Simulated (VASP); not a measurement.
# MgReP3 in VASP: single point with PBE

Aim: the single point of MgReP3 with PBE.

Program: VASP 6.6.1. These are calculated values, not measurements. Logs are shortened: lines on timing, memory, paths and dates and some standing lists are left out, and cuts for length are marked.

## Step 1: The cell of the first run

The typed cell holds 5 atoms: a = 3.347 Å, b = 3.347 Å, c = 9.743 Å, α = 90.00°, β = 90.00°, γ = 90.01°.

The cell was generated, and may not be a known phase.

## Step 2: Single point, PBE

Contents of INCAR:

```
SYSTEM = MgReP3
  PREC = Accurate
  ENCUT = 600
  EDIFF = 1E-6
  ISMEAR = 0
  SIGMA = 0.2
  LREAL = .FALSE.
  LASPH = .TRUE.
  NELM = 120
  ALGO = Normal
  ISIF = 2
  LWAVE = .FALSE.
  LCHARG = .FALSE.
  GGA = PE
  NBANDS = 20
  GGA_COMPAT = .FALSE.
```

Contents of KPOINTS:

```
regular mesh
0
G
  4 4 3
  0 0 0
```

Contents of POSCAR:

```
MgReP3
1.0
    2.3667581477     -2.3670321062      0.0000000000
    2.3667581477      2.3670321062      0.0000000000
    0.0000000000      0.0000000000      9.7433768271
Mg Re P
1 1 3
Direct
    0.0000000000      0.0000000000      0.0000000000
    0.0000000000      0.0000000000      0.5000000000
    0.5000000000      0.5000000000      0.0000000000
    0.0000000000      0.0000000000      0.2730999755
    0.0000000000      0.0000000000      0.7269000245
```

Potentials or basis: VASP PAW PBE potentials, release 64 (Mg, Re, P).

Command:

```sh
cat potpaw_PBE.64/Mg/POTCAR potpaw_PBE.64/Re/POTCAR potpaw_PBE.64/P/POTCAR > POTCAR
mpirun -np 1 vasp_std > vasp.out
```

OUTCAR:

```text
SYSTEM = MgReP3
   PREC = Accurate
   ENCUT = 600
   EDIFF = 1E-6
   ISMEAR = 0
   LREAL = .FALSE.
   LASPH = .TRUE.
   NELM = 120
   ISIF = 2
   GGA = PE

 ion  position               nearest neighbor table
   1  0.000  0.000  0.000-   3 2.37   3 2.37   3 2.37   3 2.37   5 2.66   4 2.66
   2  0.000  0.000  0.500-   4 2.21   5 2.21
   3  0.500  0.500  0.000-   1 2.37   1 2.37   1 2.37   1 2.37
   4  0.000  0.000  0.273-   2 2.21   1 2.66
   5  0.000  0.000  0.727-   2 2.21   1 2.66

  LATTYP: Found a base centered orthorhombic cell.
 ALAT       =     4.7335162954
 B/A-ratio  =     1.0001157526
 C/A-ratio  =     2.0583803285

  Lattice vectors:

 A1 = (   2.3667581477,  -2.3670321062,   0.0000000000)
 A2 = (   2.3667581477,   2.3670321062,   0.0000000000)
 A3 = (   0.0000000000,   0.0000000000,   9.7433768271)

Analysis of symmetry for initial positions (statically):
=====================================================================
 Subroutine PRICEL returns:
 Original cell was already a primitive cell.

 Routine SETGRP: Setting up the symmetry group for a
 base centered orthorhombic supercell.

 Subroutine GETGRP returns: Found  8 space group operations
 (whereof  8 operations were pure point group operations)
 out of a pool of  8 trial point group operations.

The static configuration has the point symmetry D_2h.

Analysis of symmetry for dynamics (positions and initial velocities):
=====================================================================
 Subroutine PRICEL returns:
 Original cell was already a primitive cell.

 Routine SETGRP: Setting up the symmetry group for a
 base centered orthorhombic supercell.

 Subroutine GETGRP returns: Found  8 space group operations
 (whereof  8 operations were pure point group operations)
 out of a pool of  8 trial point group operations.

The dynamic configuration has the point symmetry D_2h.

 Subroutine INISYM returns: Found  8 space group operations
 (whereof  8 operations are pure point group operations),
 and found     1 'primitive' translations

----------------------------------------------------------------------------------------

                                     Primitive cell

  volume of cell :     109.1685

  direct lattice vectors                    reciprocal lattice vectors
     2.366758148 -2.367032106  0.000000000     0.211259440 -0.211234989  0.000000000
     2.366758148  2.367032106  0.000000000     0.211259440  0.211234989  0.000000000
     0.000000000  0.000000000  9.743376827     0.000000000  0.000000000  0.102633822

  length of vectors
     3.347295195  3.347295195  9.743376827     0.298748676  0.298748676  0.102633822

  position of ions in fractional coordinates (direct lattice)
     0.000000000  0.000000000  0.000000000
     0.000000000  0.000000000  0.500000000
     0.500000000  0.500000000  0.000000000
     0.000000000  0.000000000  0.273099976
     0.000000000  0.000000000  0.726900024

  ion indices of the primitive-cell ions
   primitive index   ion index
                 1           1
                 2           2
                 3           3
                 4           4
                 5           5

----------------------------------------------------------------------------------------

 KPOINTS: regular mesh

Automatic generation of k-mesh.
 Grid dimensions read from file:
 generate k-points for:    4    4    3

 Generating k-lattice:

  Cartesian coordinates                     Fractional coordinates (reciprocal lattice)
     0.052814860 -0.052808747  0.000000000     0.250000000 -0.000000000  0.000000000
     0.052814860  0.052808747  0.000000000    -0.000000000  0.250000000  0.000000000
     0.000000000  0.000000000  0.034211274     0.000000000  0.000000000  0.333333333

  Length of vectors
     0.074687169  0.074687169  0.034211274

  Shift w.r.t. Gamma in fractional coordinates (k-lattice)
     0.000000000  0.000000000  0.000000000

 Subroutine IBZKPT returns following result:
 ===========================================

 Found     14 irreducible k-points:

 Following reciprocal coordinates:
            Coordinates               Weight
  0.000000  0.000000  0.000000      1.000000
  0.250000 -0.000000  0.000000      4.000000
  0.500000 -0.000000  0.000000      2.000000
  0.250000  0.250000  0.000000      2.000000
  0.500000  0.250000  0.000000      4.000000
 -0.250000  0.250000  0.000000      2.000000
  0.500000  0.500000  0.000000      1.000000
  0.000000  0.000000  0.333333      2.000000
  0.250000 -0.000000  0.333333      8.000000
  0.500000 -0.000000  0.333333      4.000000
  0.250000  0.250000  0.333333      4.000000
  0.500000  0.250000  0.333333      8.000000
 -0.250000  0.250000  0.333333      4.000000
  0.500000  0.500000  0.333333      2.000000
   k-points           NKPTS =     14   k-points in BZ     NKDIM =     14   number of bands    NBANDS=     20
   number of dos      NEDOS =    301   number of ions     NIONS =      5
   total plane-waves  NPLWV =  62720
   dimension x,y,z NGX =    28 NGY =   28 NGZ =   80
   dimension x,y,z NGXF=    56 NGYF=   56 NGZF=  160
   ions per type =               1   1   3
   NGX,Y,Z   is equivalent  to a cutoff of  13.91, 13.91, 13.65 a.u.
   NGXF,Y,Z  is equivalent  to a cutoff of  27.81, 27.81, 27.30 a.u.
 SYSTEM =  MgReP3
   PREC   = accura    normal or accurate (medium, high low for compatibility)
   ISTART =      0    job   : 0-new  1-cont  2-samecut
   ICHARG =      2    charge: 1-file 2-atom 10-const
   ISPIN  =      1    spin polarized calculation?
   LNONCOLLINEAR =      F non collinear calculations
   LSORBIT =      F    spin-orbit coupling
   LASPH  =      T    aspherical Exc in radial PAW
   ENCUT  =  600.0 eV  44.10 Ry    6.64 a.u.   6.69  6.69 19.46*2*pi/ulx,y,z
   NELM   =    120;   NELMIN=  2; NELMDL= -5     # of ELM steps
   EDIFF  = 0.1E-05   stopping-criterion for ELM
   LREAL  =      F    real-space projection
   EDIFFG = 0.1E-04   stopping-criterion for IOM
   NSW    =      0    number of steps for IOM
   IBRION =     -1    ionic relax: 0-MD 1-quasi-New 2-CG
   NFREE  =      0    steps in history (QN), initial steepest desc. (CG)
   ISIF   =      2    stress and relaxation
   ISYM   =      2    0-nonsym 1-usesym 2-fastsym
   POTIM  = 0.5000    time-step for ionic-motion
   TEBEG  =    0.0;   TEEND  =   0.0 temperature during run
   PSTRESS=    0.0 pullay stress
   NELECT =      24.0000    total number of electrons
   NUPDOWN=      -1.0000    fix difference up-down
   EMIN   =  10.00;   EMAX   =-10.00  energy-range for DOS
   EFERMI =   0.00;   METHOD = LEGACY
   ISMEAR =     0;   SIGMA  =   0.20  broadening in eV -4-tet -1-fermi 0-gaus
   EFERMI_NEDOS =   21; number of points for ismear=-14 and -15
   IALGO  =     38    algorithm
   IMIX   =      4    mixing-type and parameters
     AMIX     =   0.40;   BMIX     =  1.00
     AMIX_MAG =   1.60;   BMIX_MAG =  1.00
  volume/ion in A,a.u.               =      21.83       147.34
  Fermi-wavevector in a.u.,A,eV,Ry     =   0.988051  1.867146 13.282619  0.976245
  Thomas-Fermi vector in A             =   2.119550
   LORBIT       =      0    0 simple, 1 ext, 2 COOP (PROOUT), +10 PAW based schemes
   GGA     = PE    functional components
   LHFCALC =     F    Hartree Fock is set to
   AEXX    =    0.0000 exact exchange contribution
   IVDW    =     0    specifies the selected vdW correction
   LEPSILON=     F    determine dielectric tensor
   LRPA    =     F    only Hartree local field effects (RPA)
 non-spin polarized calculation
 Gauss-broadening in eV      SIGMA  =   0.20
  energy-cutoff  :      600.00
  volume of cell :      109.17
 maximum number of plane-waves:      3665
 NGX is ok and might be reduce to    28

 number of electron      23.9999999 magnetization

 Free energy of the ion-electron system (eV)
  ---------------------------------------------------
  ext. energy  EPLUGINS =         0.00000000
  ---------------------------------------------------
  free energy    TOTEN  =       -24.63287164 eV

  energy without entropy =      -24.52656355  energy(sigma->0) =      -24.57971760

 E-fermi :   3.5186     XC(G=0):  -9.5850

 val. band max:        3.4591580359   @ k =   0.2500   0.2500   0.3333
 cond. band min:       3.5596155404   @ k =   0.0000   0.0000   0.3333
 fundamental gap:      0.1004575045
 Fermi energy:         3.5185612192

 k-point     1 :       0.0000    0.0000    0.0000
  band No.  band energies     occupation
      1      -8.3211      2.00000
      2      -6.8569      2.00000
      3      -6.6662      2.00000
      4      -0.5753      2.00000
      5       0.0109      2.00000
      6       0.4445      2.00000
[... 12 lines left out ...]
     19       7.8084      0.00000
     20      10.7702      0.00000

 k-point     2 :       0.2500   -0.0000    0.0000
  band No.  band energies     occupation
      1      -7.7163      2.00000
      2      -6.5094      2.00000
      3      -6.2117      2.00000
      4      -0.7675      2.00000
      5       0.5119      2.00000
      6       0.7934      2.00000
[... 12 lines left out ...]
     19       9.7693      0.00000
     20      10.6878      0.00000

 k-point     3 :       0.5000   -0.0000    0.0000
  band No.  band energies     occupation
      1      -6.5879      2.00000
      2      -6.3941      2.00000
      3      -5.5947      2.00000
      4      -2.1812      2.00000
      5      -0.7239      2.00000
      6       0.5109      2.00000
[... 12 lines left out ...]
     19       9.9494      0.00000
     20      10.1400      0.00000

 k-point     4 :       0.2500    0.2500    0.0000
  band No.  band energies     occupation
      1      -7.1496      2.00000
      2      -6.1560      2.00000
      3      -5.7703      2.00000
      4      -0.5678      2.00000
      5       0.6766      2.00000
      6       0.9702      2.00000
[... 12 lines left out ...]
     19      10.9727      0.00000
     20      11.0046      0.00000

 k-point     5 :       0.5000    0.2500    0.0000
  band No.  band energies     occupation
      1      -6.2084      2.00000
      2      -5.8872      2.00000
      3      -5.1773      2.00000
      4      -1.6310      2.00000
      5      -0.3211      2.00000
      6       0.6663      2.00000
[... 12 lines left out ...]
     19       7.8109      0.00000
     20       9.9373      0.00000

 k-point     6 :      -0.2500    0.2500    0.0000
  band No.  band energies     occupation
      1      -7.1498      2.00000
      2      -6.1560      2.00000
      3      -5.7704      2.00000
      4      -0.5674      2.00000
      5       0.6768      2.00000
      6       0.9706      2.00000
[... 12 lines left out ...]
     19      10.9934      0.00000
     20      11.1467      0.00000

 k-point     7 :       0.5000    0.5000    0.0000
  band No.  band energies     occupation
      1      -5.7480      2.00000
      2      -5.1572      2.00000
      3      -4.6259      2.00000
      4      -0.6442      2.00000
      5      -0.6436      2.00000
      6       0.1045      2.00000
[... 12 lines left out ...]
     19       8.3031      0.00000
     20       8.3044      0.00000

 k-point     8 :       0.0000    0.0000    0.3333
  band No.  band energies     occupation
      1      -8.2365      2.00000
      2      -7.3508      2.00000
      3      -6.1558      2.00000
      4      -1.4665      2.00000
      5       0.3811      2.00000
      6       1.4214      2.00000
[... 12 lines left out ...]
     19       8.4351      0.00000
     20       9.5210      0.00000

 k-point     9 :       0.2500   -0.0000    0.3333
  band No.  band energies     occupation
      1      -7.6166      2.00000
      2      -6.9344      2.00000
      3      -5.8153      2.00000
      4      -1.0515      2.00000
      5       0.0524      2.00000
      6       0.8355      2.00000
[... 12 lines left out ...]
     19       9.0843      0.00000
     20      10.7147      0.00000

 k-point    10 :       0.5000   -0.0000    0.3333
  band No.  band energies     occupation
      1      -6.5458      2.00000
      2      -6.3944      2.00000
      3      -5.6888      2.00000
      4      -1.8144      2.00000
      5      -0.5411      2.00000
      6      -0.0399      2.00000
[... 12 lines left out ...]
     19       8.6005      0.00000
     20      10.0013      0.00000

 k-point    11 :       0.2500    0.2500    0.3333
  band No.  band energies     occupation
      1      -7.0342      2.00000
      2      -6.5282      2.00000
      3      -5.4646      2.00000
      4      -0.6768      2.00000
      5       0.5269      2.00000
      6       0.5742      2.00000
[... 12 lines left out ...]
     19       9.8281      0.00000
     20      10.0711      0.00000

 k-point    12 :       0.5000    0.2500    0.3333
  band No.  band energies     occupation
      1      -6.1765      2.00000
      2      -5.8874      2.00000
      3      -5.2504      2.00000
      4      -1.3014      2.00000
      5      -0.2144      2.00000
      6       0.2046      2.00000
[... 12 lines left out ...]
     19       8.3746      0.00000
     20       9.2057      0.00000

 k-point    13 :      -0.2500    0.2500    0.3333
  band No.  band energies     occupation
      1      -7.0344      2.00000
      2      -6.5283      2.00000
      3      -5.4646      2.00000
      4      -0.6768      2.00000
      5       0.5274      2.00000
      6       0.5744      2.00000
[... 12 lines left out ...]
     19       9.8284      0.00000
     20      10.0704      0.00000

 k-point    14 :       0.5000    0.5000    0.3333
  band No.  band energies     occupation
      1      -5.7324      2.00000
      2      -5.1572      2.00000
      3      -4.6602      2.00000
      4      -0.7073      2.00000
      5      -0.7067      2.00000
      6       0.2948      2.00000
[... 12 lines left out ...]
     19       7.5085      0.00000
     20       7.6621      0.00000

------------------------ aborting loop because EDIFF is reached ----------------------------------------

  FORCE on cell =-STRESS in cart. coord.  units (eV):
  Direction    XX          YY          ZZ          XY          YZ          ZX
  --------------------------------------------------------------------------------------
  -------------------------------------------------------------------------------------
  Total        0.0144985      0.0059137      0.2178757     -0.0000000      0.0000000      0.0000000
  in kB        0.2127830      0.0867911      3.1975828     -0.0000000      0.0000000      0.0000000
  external PRESSURE =       1.1657189 kB  Pullay stress =       0.0000000 kB

 VOLUME and BASIS-vectors are now :
 -----------------------------------------------------------------------------
  energy-cutoff  :      600.00
  volume of cell :      109.17
      direct lattice vectors                 reciprocal lattice vectors
     2.366758148 -2.367032106  0.000000000     0.211259440 -0.211234989  0.000000000
     2.366758148  2.367032106  0.000000000     0.211259440  0.211234989  0.000000000
     0.000000000  0.000000000  9.743376827     0.000000000  0.000000000  0.102633822

 POSITION                                       TOTAL-FORCE (eV/Angst)
 -----------------------------------------------------------------------------------
      0.00000      0.00000      0.00000         0.000000     -0.000000      0.000000
      0.00000      0.00000      4.87169         0.000000      0.000000      0.000000
      2.36676      0.00000      0.00000         0.000000      0.000000      0.000000
      0.00000      0.00000      2.66092        -0.000000     -0.000000     -0.052055
      0.00000      0.00000      7.08246         0.000000     -0.000000      0.052055
 -----------------------------------------------------------------------------------
    total drift:                                0.000000      0.000000     -0.000000

  FREE ENERGIE OF THE ION-ELECTRON SYSTEM (eV)
  ---------------------------------------------------
  free  energy   TOTEN  =       -24.6328716369 eV

  energy  without entropy=      -24.5265635550  energy(sigma->0) =      -24.57971760
```

It took 64 s on 1 thread of Intel Xeon 8481C, shared host; peak memory 0.25 GiB.

What came out:

```
Free energy            : -24.6329 eV
Pressure               : 0.1 GPa
Largest force          : 0.052 eV/Å
Band gap on the k mesh : zero (bands 12 and 13 overlap by 1.69 eV)
```

Forces on the atoms (eV/Å):
```
Mg   0.000  0.000  0.000
Re   0.000  0.000  0.000
P    0.000  0.000  0.000
P    0.000  0.000 -0.052
P    0.000  0.000  0.052
```

Caveat: the k points lie up to 0.47 Å⁻¹ apart, too coarse for converged energies and pressures of a metal; spin-orbit coupling is left out, which moves the levels of the heavy elements.

The gap in the log of VASP goes by the Fermi energy; the results here count the filled bands.